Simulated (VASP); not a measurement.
# CuI (F-43m) in VASP: dielectric tensor with r2SCAN

Aim: the dielectric tensor of CuI with r2SCAN.

Program: VASP 6.6.1. These are calculated values, not measurements. Logs are shortened: lines on timing, memory, paths and dates and some standing lists are left out, and cuts for length are marked.

**1. The cell of the first run**

It takes space group F-43m (No. 216, cubic). The conventional cell has a = 6.024 Å, b = 6.024 Å, c = 6.024 Å, α = 90.00°, β = 90.00°, γ = 90.00°. Within 3.4 Å of Cu (site symmetry -43m) lie 4 I at 2.61 Å. Within 3.4 Å of I (site symmetry -43m) lie 4 Cu at 2.61 Å.

**2. Dielectric tensor, r2SCAN**

File INCAR:

```
SYSTEM = CuI
  PREC = Accurate
  ENCUT = 440
  EDIFF = 1E-8
  ISMEAR = 0
  SIGMA = 0.01
  LREAL = .False.
  LASPH = .True.
  NELM = 300
  ALGO = All
  ISIF = 2
  LWAVE = .False.
  LCHARG = .False.
  METAGGA = R2SCAN
  LMIXTAU = .True.
  LCALCEPS = .True.
  GGA_COMPAT = .False.
  ISEARCH = 1
  KPAR = 4
```

File KPOINTS:

```
Automatic mesh
0
Gamma
  6 6 6
  0 0 0
```

File POSCAR:

```
CuI
1.0
    0.0000000000      3.0120290779      3.0120290779
    3.0120290779      0.0000000000      3.0120290779
    3.0120290779      3.0120290779      0.0000000000
Cu I
1 1
Direct
    0.0000000000      0.0000000000      0.0000000000
    0.2500000000      0.2500000000      0.2500000000
```

Potentials or basis: VASP PAW PBE potentials, release 64 (Cu, I).

Command:

```
$ cat potpaw_PBE.64/Cu/POTCAR potpaw_PBE.64/I/POTCAR > POTCAR
$ mpirun -np 4 vasp_std > vasp.out
```

OUTCAR:

```text
SYSTEM = CuI
   PREC = Accurate
   ENCUT = 440
   EDIFF = 1E-8
   ISMEAR = 0
   LREAL = .False.
   LASPH = .True.
   NELM = 300
   ISIF = 2
   METAGGA = R2SCAN

 ion  position               nearest neighbor table
   1  0.000  0.000  0.000-   2 2.61   2 2.61   2 2.61   2 2.61
   2  0.250  0.250  0.250-   1 2.61   1 2.61   1 2.61   1 2.61

  LATTYP: Found a face centered cubic cell.
 ALAT       =     6.0240581558

  Lattice vectors:

 A1 = (   0.0000000000,   3.0120290779,   3.0120290779)
 A2 = (   3.0120290779,   0.0000000000,   3.0120290779)
 A3 = (   3.0120290779,   3.0120290779,   0.0000000000)

Analysis of symmetry for initial positions (statically):
=====================================================================
 Subroutine PRICEL returns:
 Original cell was already a primitive cell.

 Routine SETGRP: Setting up the symmetry group for a
 face centered cubic supercell.

 Subroutine GETGRP returns: Found 24 space group operations
 (whereof 24 operations were pure point group operations)
 out of a pool of 48 trial point group operations.

The static configuration has the point symmetry T_d .

Analysis of symmetry for dynamics (positions and initial velocities):
=====================================================================
 Subroutine PRICEL returns:
 Original cell was already a primitive cell.

 Routine SETGRP: Setting up the symmetry group for a
 face centered cubic supercell.

 Subroutine GETGRP returns: Found 24 space group operations
 (whereof 24 operations were pure point group operations)
 out of a pool of 48 trial point group operations.

The dynamic configuration has the point symmetry T_d .

 Subroutine INISYM returns: Found 24 space group operations
 (whereof 24 operations are pure point group operations),
 and found     1 'primitive' translations

----------------------------------------------------------------------------------------

                                     Primitive cell

  volume of cell :      54.6522

  direct lattice vectors                    reciprocal lattice vectors
     0.000000000  3.012029078  3.012029078    -0.166001053  0.166001053  0.166001053
     3.012029078  0.000000000  3.012029078     0.166001053 -0.166001053  0.166001053
     3.012029078  3.012029078  0.000000000     0.166001053  0.166001053 -0.166001053

  length of vectors
     4.259652372  4.259652372  4.259652372     0.287522259  0.287522259  0.287522259

  position of ions in fractional coordinates (direct lattice)
     0.000000000  0.000000000  0.000000000
     0.250000000  0.250000000  0.250000000

  ion indices of the primitive-cell ions
   primitive index   ion index
                 1           1
                 2           2

----------------------------------------------------------------------------------------

 KPOINTS: Automatic mesh

Automatic generation of k-mesh.
 Grid dimensions read from file:
 generate k-points for:    6    6    6

 Generating k-lattice:

  Cartesian coordinates                     Fractional coordinates (reciprocal lattice)
    -0.027666842  0.027666842  0.027666842     0.166666667  0.000000000  0.000000000
     0.027666842 -0.027666842  0.027666842     0.000000000  0.166666667  0.000000000
     0.027666842  0.027666842 -0.027666842     0.000000000  0.000000000  0.166666667

  Length of vectors
     0.047920376  0.047920376  0.047920376

  Shift w.r.t. Gamma in fractional coordinates (k-lattice)
     0.000000000  0.000000000  0.000000000

 Subroutine IBZKPT returns following result:
 ===========================================

 Found     16 irreducible k-points:

 Following reciprocal coordinates:
            Coordinates               Weight
  0.000000  0.000000  0.000000      1.000000
  0.166667  0.000000  0.000000      8.000000
  0.333333  0.000000  0.000000      8.000000
  0.500000  0.000000  0.000000      4.000000
  0.166667  0.166667  0.000000      6.000000
  0.333333  0.166667  0.000000     24.000000
[... 8 lines left out ...]
 -0.333333  0.333333  0.166667     24.000000
 -0.333333  0.500000  0.166667     12.000000
   k-points           NKPTS =     16   k-points in BZ     NKDIM =     16   number of bands    NBANDS=     13
   number of dos      NEDOS =    301   number of ions     NIONS =      2
   total plane-waves  NPLWV =  27000
   dimension x,y,z NGX =    30 NGY =   30 NGZ =   30
   dimension x,y,z NGXF=    60 NGYF=   60 NGZF=   60
   ions per type =               1   1
   NGX,Y,Z   is equivalent  to a cutoff of  11.71, 11.71, 11.71 a.u.
   NGXF,Y,Z  is equivalent  to a cutoff of  23.42, 23.42, 23.42 a.u.
 SYSTEM =  CuI
   PREC   = accura    normal or accurate (medium, high low for compatibility)
   ISTART =      0    job   : 0-new  1-cont  2-samecut
   ICHARG =      2    charge: 1-file 2-atom 10-const
   ISPIN  =      1    spin polarized calculation?
   LNONCOLLINEAR =      F non collinear calculations
   LSORBIT =      F    spin-orbit coupling
   LASPH  =      T    aspherical Exc in radial PAW
   ENCUT  =  440.0 eV  32.34 Ry    5.69 a.u.   7.29  7.29  7.29*2*pi/ulx,y,z
   NELM   =    300;   NELMIN=  2; NELMDL= -5     # of ELM steps
   EDIFF  = 0.1E-07   stopping-criterion for ELM
   LREAL  =      F    real-space projection
   EDIFFG = 0.1E-06   stopping-criterion for IOM
   NSW    =      0    number of steps for IOM
   IBRION =     -1    ionic relax: 0-MD 1-quasi-New 2-CG
   NFREE  =      0    steps in history (QN), initial steepest desc. (CG)
   ISIF   =      2    stress and relaxation
   ISYM   =      2    0-nonsym 1-usesym 2-fastsym
   POTIM  = 0.5000    time-step for ionic-motion
   TEBEG  =    0.0;   TEEND  =   0.0 temperature during run
   PSTRESS=    0.0 pullay stress
   NELECT =      18.0000    total number of electrons
   NUPDOWN=      -1.0000    fix difference up-down
   EMIN   =  10.00;   EMAX   =-10.00  energy-range for DOS
   EFERMI =   0.00;   METHOD = LEGACY
   ISMEAR =     0;   SIGMA  =   0.01  broadening in eV -4-tet -1-fermi 0-gaus
   EFERMI_NEDOS =   21; number of points for ismear=-14 and -15
   IALGO  =     58    algorithm
   IMIX   =      4    mixing-type and parameters
     AMIX     =   0.40;   BMIX     =  1.00
     AMIX_MAG =   1.60;   BMIX_MAG =  1.00
  volume/ion in A,a.u.               =      27.33       184.41
  Fermi-wavevector in a.u.,A,eV,Ry     =   1.130568  2.136463 17.390735  1.278183
  Thomas-Fermi vector in A             =   2.267264
   LORBIT       =      0    0 simple, 1 ext, 2 COOP (PROOUT), +10 PAW based schemes
   METAGGA = R2SCAN    functional components
   LHFCALC =     F    Hartree Fock is set to
   AEXX    =    0.0000 exact exchange contribution
   IVDW    =     0    specifies the selected vdW correction
   LEPSILON=     F    determine dielectric tensor
   LRPA    =     F    only Hartree local field effects (RPA)
   LRPA       =     F
 non-spin polarized calculation
 Gauss-broadening in eV      SIGMA  =   0.01
  energy-cutoff  :      440.00
  volume of cell :       54.65
 maximum number of plane-waves:      1167
 NGX is ok and might be reduce to    30

 number of electron      18.0000014 magnetization

 Free energy of the ion-electron system (eV)
  ---------------------------------------------------
  ext. energy  EPLUGINS =         0.00000000
  ---------------------------------------------------
  free energy    TOTEN  =       -35.79045124 eV

  energy without entropy =      -35.79045124  energy(sigma->0) =      -35.79045124

 E-fermi :   4.5209     XC(G=0):  -9.5449

 val. band max:        4.4733852774   @ k =   0.0000   0.0000   0.0000
 cond. band min:   10000.0000000000   @ k =   0.0000   0.0000   0.0000
 fundamental gap:   9995.5266147226
 Fermi energy:         4.5209413802

 k-point     1 :       0.0000    0.0000    0.0000
  band No.  band energies     occupation
      1     -10.1593      2.00000
      2       0.5837      2.00000
      3       0.5837      2.00000
      4       0.5838      2.00000
      5       2.5596      2.00000
      6       2.5596      2.00000
      7       4.4730      2.00000
      8       4.4732      2.00000
      9       4.4734      2.00000
     10   10000.0000      0.00000
     11   10000.0000      0.00000
     12   10000.0000      0.00000
     13   10000.0000      0.00000
[... 354 lines left out ...]
  band No.  band energies     occupation
      1      -9.7251      2.00000
      2      -0.6794      2.00000
      3       0.4644      2.00000
      4       0.5397      2.00000
      5       2.4854      2.00000
      6       2.6001      2.00000
      7       3.0363      2.00000
      8       3.5951      2.00000
      9       3.6767      2.00000
     10   10000.0000      0.00000
     11   10000.0000      0.00000
     12   10000.0000      0.00000
     13   10000.0000      0.00000

 [... further k-points ...]

------------------------ aborting loop because EDIFF is reached ----------------------------------------

            Ionic dipole moment: p[ion]=(    10.54210    10.54210    10.54210 ) |e| Angst

 Total electronic dipole moment: p[elc]=(     0.00103     0.00103     0.01440 ) |e| Angst

 MACROSCOPIC STATIC DIELECTRIC TENSOR (including local field effects)
 ------------------------------------------------------
           5.422346    -0.000000     0.000000
           0.000000     5.422346    -0.000000
          -0.000000    -0.000000     5.422346
 ------------------------------------------------------

 PIEZOELECTRIC TENSOR (including local field effects) (e Angst)
          XX          YY          ZZ          XY          YZ          ZX
  --------------------------------------------------------------------------------
  x    -0.00000     0.00000     0.00000     0.00000    -0.98107     0.00000
  y     0.00000    -0.00000     0.00000     0.00000     0.00000    -0.98107
  z     0.00000     0.00000    -0.00000    -0.98107    -0.00000     0.00000

 PIEZOELECTRIC TENSOR (including local field effects) (C/m^2)
          XX          YY          ZZ          XY          YZ          ZX
  --------------------------------------------------------------------------------
  x    -0.00000     0.00000     0.00000     0.00000    -0.28761     0.00000
  y     0.00000    -0.00000     0.00000     0.00000     0.00000    -0.28761
  z     0.00000     0.00000    -0.00000    -0.28761    -0.00000     0.00000

 BORN EFFECTIVE CHARGES (including local field effects) (in |e|, cummulative output)
 ---------------------------------------------------------------------------------
 ion    1
    1     0.94454     0.00000     0.00000
    2    -0.00000     0.94454    -0.00000
    3     0.00000    -0.00000     0.94454
 ion    2
    1    -0.94454     0.00000     0.00000
    2     0.00000    -0.94454     0.00000
    3    -0.00000     0.00000    -0.94454

  FORCE on cell =-STRESS in cart. coord.  units (eV):
  Direction    XX          YY          ZZ          XY          YZ          ZX
  --------------------------------------------------------------------------------------
  -------------------------------------------------------------------------------------
  Total       -0.0459232     -0.0459232     -0.0459232      0.0000000      0.0000000      0.0000000
  in kB       -1.3462793     -1.3462793     -1.3462793      0.0000000      0.0000000      0.0000000
  external PRESSURE =      -1.3462793 kB  Pullay stress =       0.0000000 kB

 VOLUME and BASIS-vectors are now :
 -----------------------------------------------------------------------------
  energy-cutoff  :      440.00
  volume of cell :       54.65
      direct lattice vectors                 reciprocal lattice vectors
     0.000000000  3.012029078  3.012029078    -0.166001053  0.166001053  0.166001053
     3.012029078  0.000000000  3.012029078     0.166001053 -0.166001053  0.166001053
     3.012029078  3.012029078  0.000000000     0.166001053  0.166001053 -0.166001053

 POSITION                                       TOTAL-FORCE (eV/Angst)
 -----------------------------------------------------------------------------------
      0.00000      0.00000      0.00000        -0.000000     -0.000000     -0.000000
      1.50601      1.50601      1.50601         0.000000      0.000000      0.000000
 -----------------------------------------------------------------------------------
    total drift:                               -0.000000     -0.000000      0.000001

  FREE ENERGIE OF THE ION-ELECTRON SYSTEM (eV)
  ---------------------------------------------------
  free  energy   TOTEN  =       -35.7904512384 eV

  energy  without entropy=      -35.7904512384  energy(sigma->0) =      -35.79045124
```

Wall time 19 min (4 MPI ranks of Intel Xeon Platinum 8375C at 2.90GHz (Ice Lake), shared host); peak memory 0.31 GiB.

Results:

```
Band gap on the k mesh                  : 1.67 eV
Electronic dielectric tensor (diagonal) : 5.42
Born charges (mean of the diagonal)     : Cu +0.94; I -0.94 e
```

Electronic dielectric tensor:
```
5.42 0.00 0.00
0.00 5.42 0.00
0.00 0.00 5.42
```

Born effective charge tensors (e):
atom 1, Cu
```
0.94 0.00 0.00
0.00 0.94 0.00
0.00 0.00 0.94
```
atom 2, I
```
-0.94  0.00  0.00
 0.00 -0.94  0.00
 0.00  0.00 -0.94
```

Dipole moments of the cell (e·Å, modulo the quantum): ionic 10.542, 10.542, 10.542; electronic 0.001, 0.001, 0.014

Caveat: the PAW data sets were made with another functional, which shifts forces and pressure a little; spin-orbit coupling is left out, which moves the levels of the heavy elements.

The gap in the log of VASP goes by the Fermi energy; the results here count the filled bands.